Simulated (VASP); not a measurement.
# Nb (Fd-3m) in VASP: further runs

The runs below take Nb through single point, with PBE.

Everything below comes from runs of VASP 6.6.1. Logs are shortened: lines on timing, memory, paths and dates and some standing lists are left out, and cuts for length are marked.

## 1. The cell of the first run

The structure is cubic, space group Fd-3m (No. 227). Conventional cell: a = 5.793 Å, b = 5.793 Å, c = 5.793 Å, α = 90.00°, β = 90.00°, γ = 90.00°. Within 3.3 Å of Nb (site symmetry -43m) lie 4 Nb at 2.51 Å.

This isn't the form of Nb at room conditions, which is bcc.

## 2. Single point, PBE (24.30 Å³/atom)

File INCAR:

```
SYSTEM = Nb
ALGO = Normal
EDIFF = 1E-6
ENCUT = 520
GGA = PE
ISIF = 2
ISMEAR = -1
LASPH = .True.
LCHARG = .True.
LELF = .True.
LREAL = .False.
LVHAR = .True.
LWAVE = .False.
NBANDS = 20
NELM = 80
PREC = Accurate
SIGMA = 0.08
```

File KPOINTS:

```
k-points
0
Gamma
  11 11 11
  0 0 0
```

File POSCAR:

```
Nb
1.0
    0.0000000000      2.8964859725      2.8964859725
    2.8964859725      0.0000000000      2.8964859725
    2.8964859725      2.8964859725      0.0000000000
Nb
2
Direct
    0.0000000000      0.0000000000      0.0000000000
    0.2500000000      0.2500000000      0.2500000000
```

Potentials or basis: VASP PAW PBE potentials, release 64 (Nb_sv).

The run is started by

```
$ cat potpaw_PBE.64/Nb_sv/POTCAR > POTCAR
$ mpirun -np 1 vasp_std > vasp.out
```

OUTCAR:

```text
SYSTEM = Nb
   EDIFF = 1E-6
   ENCUT = 520
   GGA = PE
   ISIF = 2
   ISMEAR = -1
   LASPH = .True.
   LREAL = .False.
   NELM = 80
   PREC = Accurate

 ion  position               nearest neighbor table
   1  0.000  0.000  0.000-   2 2.51   2 2.51   2 2.51   2 2.51
   2  0.250  0.250  0.250-   1 2.51   1 2.51   1 2.51   1 2.51

  LATTYP: Found a face centered cubic cell.
 ALAT       =     5.7929719450

  Lattice vectors:

 A1 = (   0.0000000000,   2.8964859725,   2.8964859725)
 A2 = (   2.8964859725,   0.0000000000,   2.8964859725)
 A3 = (   2.8964859725,   2.8964859725,   0.0000000000)

Analysis of symmetry for initial positions (statically):
=====================================================================
 Subroutine PRICEL returns:
 Original cell was already a primitive cell.

 Routine SETGRP: Setting up the symmetry group for a
 face centered cubic supercell.

 Subroutine GETGRP returns: Found 48 space group operations
 (whereof 24 operations were pure point group operations)
 out of a pool of 48 trial point group operations.

The static configuration has the point symmetry T_d .
 The point group associated with its full space group is O_h .

Analysis of symmetry for dynamics (positions and initial velocities):
=====================================================================
 Subroutine PRICEL returns:
 Original cell was already a primitive cell.

 Routine SETGRP: Setting up the symmetry group for a
 face centered cubic supercell.

 Subroutine GETGRP returns: Found 48 space group operations
 (whereof 24 operations were pure point group operations)
 out of a pool of 48 trial point group operations.

The dynamic configuration has the point symmetry T_d .
 The point group associated with its full space group is O_h .

 Subroutine INISYM returns: Found 48 space group operations
 (whereof 24 operations are pure point group operations),
 and found     1 'primitive' translations

----------------------------------------------------------------------------------------

                                     Primitive cell

  volume of cell :      48.6009

  direct lattice vectors                    reciprocal lattice vectors
     0.000000000  2.896485972  2.896485972    -0.172622966  0.172622966  0.172622966
     2.896485972  0.000000000  2.896485972     0.172622966 -0.172622966  0.172622966
     2.896485972  2.896485972  0.000000000     0.172622966  0.172622966 -0.172622966

  length of vectors
     4.096249746  4.096249746  4.096249746     0.298991748  0.298991748  0.298991748
[... 78 lines left out ...]
   LASPH  =      T    aspherical Exc in radial PAW
   ENCUT  =  520.0 eV  38.22 Ry    6.18 a.u.   7.62  7.62  7.62*2*pi/ulx,y,z
   NELM   =     80;   NELMIN=  2; NELMDL= -5     # of ELM steps
   EDIFF  = 0.1E-05   stopping-criterion for ELM
   LREAL  =      F    real-space projection
   EDIFFG = 0.1E-04   stopping-criterion for IOM
   NSW    =      0    number of steps for IOM
   IBRION =     -1    ionic relax: 0-MD 1-quasi-New 2-CG
   NFREE  =      0    steps in history (QN), initial steepest desc. (CG)
   ISIF   =      2    stress and relaxation
   ISYM   =      2    0-nonsym 1-usesym 2-fastsym
   POTIM  = 0.5000    time-step for ionic-motion
   TEBEG  =    0.0;   TEEND  =   0.0 temperature during run
   PSTRESS=    0.0 pullay stress
   NELECT =      26.0000    total number of electrons
   NUPDOWN=      -1.0000    fix difference up-down
   EMIN   =  10.00;   EMAX   =-10.00  energy-range for DOS
   EFERMI =   0.00;   METHOD = LEGACY
   ISMEAR =    -1;   SIGMA  =   0.08  broadening in eV -4-tet -1-fermi 0-gaus
   EFERMI_NEDOS =   21; number of points for ismear=-14 and -15
   IALGO  =     38    algorithm
   IMIX   =      4    mixing-type and parameters
     AMIX     =   0.40;   BMIX     =  1.00
     AMIX_MAG =   1.60;   BMIX_MAG =  1.00
  volume/ion in A,a.u.               =      24.30       163.99
  Fermi-wavevector in a.u.,A,eV,Ry     =   1.328978  2.511405 24.030379  1.766183
  Thomas-Fermi vector in A             =   2.458175
   LORBIT       =      0    0 simple, 1 ext, 2 COOP (PROOUT), +10 PAW based schemes
   GGA     = PE    functional components
   LHFCALC =     F    Hartree Fock is set to
   AEXX    =    0.0000 exact exchange contribution
   IVDW    =     0    specifies the selected vdW correction
   LEPSILON=     F    determine dielectric tensor
   LRPA    =     F    only Hartree local field effects (RPA)
 non-spin polarized calculation
  energy-cutoff  :      520.00
  volume of cell :       48.60
 maximum number of plane-waves:      1363
   NGX = 15   NGY = 15   NGZ = 15

 number of electron      26.0000004 magnetization

 Free energy of the ion-electron system (eV)
  ---------------------------------------------------
  ext. energy  EPLUGINS =         0.00000000
  ---------------------------------------------------
  free energy    TOTEN  =       -15.34704689 eV

  energy without entropy =      -15.28003893  energy(sigma->0) =      -15.31354291

 E-fermi :   7.3488     XC(G=0): -10.5974

 val. band max:        7.3399987696   @ k =  -0.4545   0.1818   0.0909
 cond. band min:       7.3665144510   @ k =   0.3636   0.2727   0.0909
 fundamental gap:      0.0265156814
 Fermi energy:         7.3488088431

 k-point     1 :       0.0000    0.0000    0.0000
  band No.  band energies     occupation
      1     -47.1943      2.00000
      2     -46.3619      2.00000
      3     -23.6294      2.00000
      4     -23.6294      2.00000
      5     -23.6294      2.00000
      6     -22.3393      2.00000
[... 541 lines left out ...]
     19      13.1399      0.00000
     20      16.6173      0.00000

 [... further k-points ...]

------------------------ aborting loop because EDIFF is reached ----------------------------------------

  FORCE on cell =-STRESS in cart. coord.  units (eV):
  Direction    XX          YY          ZZ          XY          YZ          ZX
  --------------------------------------------------------------------------------------
  -------------------------------------------------------------------------------------
  Total        1.3809743      1.3809743      1.3809743     -0.0000000      0.0000000     -0.0000000
  in kB       45.5252029     45.5252029     45.5252029     -0.0000000      0.0000000     -0.0000000
  external PRESSURE =      45.5252029 kB  Pullay stress =       0.0000000 kB

 VOLUME and BASIS-vectors are now :
 -----------------------------------------------------------------------------
  energy-cutoff  :      520.00
  volume of cell :       48.60
      direct lattice vectors                 reciprocal lattice vectors
     0.000000000  2.896485972  2.896485972    -0.172622966  0.172622966  0.172622966
     2.896485972  0.000000000  2.896485972     0.172622966 -0.172622966  0.172622966
     2.896485972  2.896485972  0.000000000     0.172622966  0.172622966 -0.172622966

 POSITION                                       TOTAL-FORCE (eV/Angst)
 -----------------------------------------------------------------------------------
      0.00000      0.00000      0.00000         0.000000      0.000000      0.000000
      1.44824      1.44824      1.44824        -0.000000     -0.000000     -0.000000
 -----------------------------------------------------------------------------------
    total drift:                                0.000000     -0.000000      0.000000

  FREE ENERGIE OF THE ION-ELECTRON SYSTEM (eV)
  ---------------------------------------------------
  free  energy   TOTEN  =       -15.3470468902 eV

  energy  without entropy=      -15.2800389273  energy(sigma->0) =      -15.31354291
```

Wall time 83 s (1 thread of Intel Xeon 8259CL, shared host); peak memory 0.19 GiB.

Results:

| Quantity | Value |
| --- | --- |
| Free energy | -15.3470 eV |
| Pressure | 4.6 GPa |
| Band gap on the k mesh | zero (bands 13 and 14 overlap by 1.30 eV) |

Caveat: the cell stands under pressure.

## 3. Single point, PBE (25.06 Å³/atom)

This run uses another cell than the first one, of 25.06 Å³/atom.

File INCAR:

```
SYSTEM = Nb
PREC = Accurate
ENCUT = 520
EDIFF = 1E-6
ISMEAR = -1
SIGMA = 0.08
LREAL = .FALSE.
LASPH = .TRUE.
NELM = 100
ALGO = Normal
ISIF = 2
LWAVE = .FALSE.
LCHARG = .FALSE.
GGA = PE
NBANDS = 20
```

File KPOINTS:

```
Automatic mesh
0
G
  11 11 11
  0 0 0
```

File POSCAR:

```
Nb
1.0
    0.0000000000      2.9264587555      2.9264587555
    2.9264587555      0.0000000000      2.9264587555
    2.9264587555      2.9264587555      0.0000000000
Nb
2
Direct
    0.0000000000      0.0000000000      0.0000000000
    0.2500000000      0.2500000000      0.2500000000
```

Potentials or basis: VASP PAW PBE potentials, release 64 (Nb_sv).

The run is started by

```
$ cat potpaw_PBE.64/Nb_sv/POTCAR > POTCAR
$ mpirun -np 1 vasp_std > vasp.out
```

Wall time 72 s (1 thread of Intel Xeon 8259CL, shared host); peak memory 0.19 GiB.

It converged, with:

```yaml
Free_energy: -15.3794 eV
Pressure: 2.1 GPa
Band_gap_on_the_k_mesh: zero (bands 13 and 14 overlap by 1.15 eV)
```

Levels at points of the mesh, in eV from the Fermi level:
| k point | band 11 | band 12 | band 13 | band 14 | band 15 | band 16 |
| --- | --- | --- | --- | --- | --- | --- |
| (0.00, 0.00, 0.00) | -1.53 | -0.55 | -0.55 | -0.55 | 1.95 | 1.95 |

## 4. Single point, PBE

This run uses another cell than the first one, of 25.84 Å³/atom.

File INCAR:

```
PREC = Accurate ; ENCUT = 520
EDIFF = 1E-6 ; ISMEAR = -1
SIGMA = 0.08 ; LREAL = False
LASPH = True ; NELM = 100
ALGO = Normal ; ISIF = 2
LWAVE = False ; LCHARG = True
GGA = PE ; LELF = True
LVHAR = True ; NBANDS = 20
```

File KPOINTS:

```
Automatic mesh
0
Gamma
  11 11 11
```

File POSCAR:

```
Nb
1.0
    0.0000000000      2.9563226422      2.9563226422
    2.9563226422      0.0000000000      2.9563226422
    2.9563226422      2.9563226422      0.0000000000
Nb
2
Direct
    0.0000000000      0.0000000000      0.0000000000
    0.2500000000      0.2500000000      0.2500000000
```

The run is started by

```
$ cat potpaw_PBE.64/Nb_sv/POTCAR > POTCAR
$ mpirun -np 1 vasp_std > vasp.out
```

Wall time 75 s (1 thread of Intel Xeon 8259CL, shared host); peak memory 0.2 GiB.

The run converged. Its results:

- Free energy: -15.3901 eV
- Pressure: 0.0 GPa
- Band gap on the k mesh: zero (bands 13 and 14 overlap by 1.02 eV)

Levels at points of the mesh, in eV from the Fermi level:
```csv
k point,band 11,band 12,band 13,band 14,band 15,band 16
"(0.00, 0.00, 0.00)",-1.43,-0.53,-0.53,-0.53,1.90,1.90
```

## 5. Single point, PBE (26.61 Å³/atom)

This run uses another cell than the first one, of 26.61 Å³/atom.

File INCAR:

```
SYSTEM = Nb
  PREC = Accurate
  ENCUT = 520
  EDIFF = 1E-6
  ISMEAR = -1
  SIGMA = 0.08
  LREAL = .FALSE.
  LASPH = .TRUE.
  NELM = 60
  ALGO = Normal
  ISIF = 2
  LWAVE = .FALSE.
  LCHARG = .TRUE.
  GGA = PE
  LELF = .TRUE.
  LVHAR = .TRUE.
  NBANDS = 20
```

File KPOINTS:

```
Automatic mesh
0
G
  11 11 11
  0 0 0
```

File POSCAR:

```
Nb
1.0
    0.0000000000      2.9855950671      2.9855950671
    2.9855950671      0.0000000000      2.9855950671
    2.9855950671      2.9855950671      0.0000000000
Nb
2
Direct
    0.0000000000      0.0000000000      0.0000000000
    0.2500000000      0.2500000000      0.2500000000
```

Potentials or basis: VASP PAW PBE potentials, release 64 (Nb_sv).

The run is started by

```
$ cat potpaw_PBE.64/Nb_sv/POTCAR > POTCAR
$ mpirun -np 1 vasp_std > vasp.out
```

OUTCAR:

```text
SYSTEM = Nb
   PREC = Accurate
   ENCUT = 520
   EDIFF = 1E-6
   ISMEAR = -1
   LREAL = .FALSE.
   LASPH = .TRUE.
   NELM = 60
   ISIF = 2
   GGA = PE

 ion  position               nearest neighbor table
   1  0.000  0.000  0.000-   2 2.59   2 2.59   2 2.59   2 2.59
   2  0.250  0.250  0.250-   1 2.59   1 2.59   1 2.59   1 2.59

  LATTYP: Found a face centered cubic cell.
 ALAT       =     5.9711901342

  Lattice vectors:

 A1 = (   0.0000000000,   2.9855950671,   2.9855950671)
 A2 = (   2.9855950671,   0.0000000000,   2.9855950671)
 A3 = (   2.9855950671,   2.9855950671,   0.0000000000)

Analysis of symmetry for initial positions (statically):
=====================================================================
 Subroutine PRICEL returns:
 Original cell was already a primitive cell.

 Routine SETGRP: Setting up the symmetry group for a
 face centered cubic supercell.

 Subroutine GETGRP returns: Found 48 space group operations
 (whereof 24 operations were pure point group operations)
[... 160 lines left out ...]
  ---------------------------------------------------
  free energy    TOTEN  =       -15.38150625 eV

  energy without entropy =      -15.30252151  energy(sigma->0) =      -15.34201388

 E-fermi :   6.3822     XC(G=0): -10.1798

 val. band max:        6.3807129347   @ k =  -0.4545   0.1818   0.0909
 cond. band min:       6.3870336507   @ k =   0.4545   0.3636   0.0909
 fundamental gap:      0.0063207160
 Fermi energy:         6.3822107289

 k-point     1 :       0.0000    0.0000    0.0000
  band No.  band energies     occupation
      1     -48.1091      2.00000
      2     -47.4959      2.00000
      3     -24.4823      2.00000
      4     -24.4823      2.00000
      5     -24.4823      2.00000
      6     -23.4485      2.00000
[... 541 lines left out ...]
     19      11.6427      0.00000
     20      14.8116      0.00000

 [... further k-points ...]

------------------------ aborting loop because EDIFF is reached ----------------------------------------

  FORCE on cell =-STRESS in cart. coord.  units (eV):
  Direction    XX          YY          ZZ          XY          YZ          ZX
  --------------------------------------------------------------------------------------
  -------------------------------------------------------------------------------------
  Total       -0.6228008     -0.6228008     -0.6228008      0.0000000      0.0000000      0.0000000
  in kB      -18.7472279    -18.7472279    -18.7472279      0.0000000      0.0000000      0.0000000
  external PRESSURE =     -18.7472279 kB  Pullay stress =       0.0000000 kB

 VOLUME and BASIS-vectors are now :
 -----------------------------------------------------------------------------
  energy-cutoff  :      520.00
  volume of cell :       53.23
      direct lattice vectors                 reciprocal lattice vectors
     0.000000000  2.985595067  2.985595067    -0.167470802  0.167470802  0.167470802
     2.985595067  0.000000000  2.985595067     0.167470802 -0.167470802  0.167470802
     2.985595067  2.985595067  0.000000000     0.167470802  0.167470802 -0.167470802

 POSITION                                       TOTAL-FORCE (eV/Angst)
 -----------------------------------------------------------------------------------
      0.00000      0.00000      0.00000         0.000000     -0.000000      0.000000
      1.49280      1.49280      1.49280        -0.000000      0.000000     -0.000000
 -----------------------------------------------------------------------------------
    total drift:                               -0.000000      0.000000      0.000000

  FREE ENERGIE OF THE ION-ELECTRON SYSTEM (eV)
  ---------------------------------------------------
  free  energy   TOTEN  =       -15.3815062471 eV

  energy  without entropy=      -15.3025215057  energy(sigma->0) =      -15.34201388
```

OSZICAR:

```text
N       E                     dE             d eps       ncg     rms          rms(c)
DAV:   1     0.294021443819E+03    0.29402E+03   -0.14379E+04  2240   0.129E+03
DAV:   2     0.600202401127E+01   -0.28802E+03   -0.28003E+03  2696   0.499E+02
DAV:   3    -0.145989137705E+02   -0.20601E+02   -0.19623E+02  4276   0.990E+01
DAV:   4    -0.154405701966E+02   -0.84166E+00   -0.82796E+00  3028   0.174E+01
DAV:   5    -0.154931967989E+02   -0.52627E-01   -0.52438E-01  3888   0.428E+00    0.738E+00
DAV:   6    -0.153510326394E+02    0.14216E+00   -0.57733E-01  3460   0.667E+00    0.317E+00
DAV:   7    -0.153705195906E+02   -0.19487E-01   -0.12405E-01  3940   0.337E+00    0.122E+00
DAV:   8    -0.153816008326E+02   -0.11081E-01   -0.34324E-02  3724   0.166E+00    0.197E-01
DAV:   9    -0.153814006796E+02    0.20015E-03   -0.29132E-03  3556   0.355E-01    0.173E-01
DAV:  10    -0.153815078014E+02   -0.10712E-03   -0.36813E-04  2860   0.216E-01    0.136E-02
DAV:  11    -0.153815067053E+02    0.10961E-05   -0.20922E-05  3424   0.310E-02    0.381E-03
DAV:  12    -0.153815062471E+02    0.45816E-06   -0.14156E-06  1812   0.157E-02
   1 F= -.15381506E+02 E0= -.15342014E+02  d E =-.789847E-01
```

stdout:

```text
POSCAR found type information on POSCAR Nb
 POSCAR found :  1 types and       2 ions
 scaLAPACK will be used
 LDA part: xc-table for (Slater+PW92), standard interpolation
 POSCAR, INCAR and KPOINTS ok, starting setup
 FFT: planning ... GRIDC
 FFT: planning ... GRID_SOFT
 FFT: planning ... GRID
 WAVECAR not read
 entering main loop
```

Run time: 76 s. Hardware: 1 thread of Intel Xeon 8259CL, shared host; peak memory 0.2 GiB.

What came out:

* Free energy: -15.3815 eV
* Pressure: -1.9 GPa
* Band gap on the k mesh: zero (bands 13 and 14 overlap by 0.95 eV)

(Part 1 of 2 ends here.)

The gap in the log of VASP goes by the Fermi energy; the results here count the filled bands.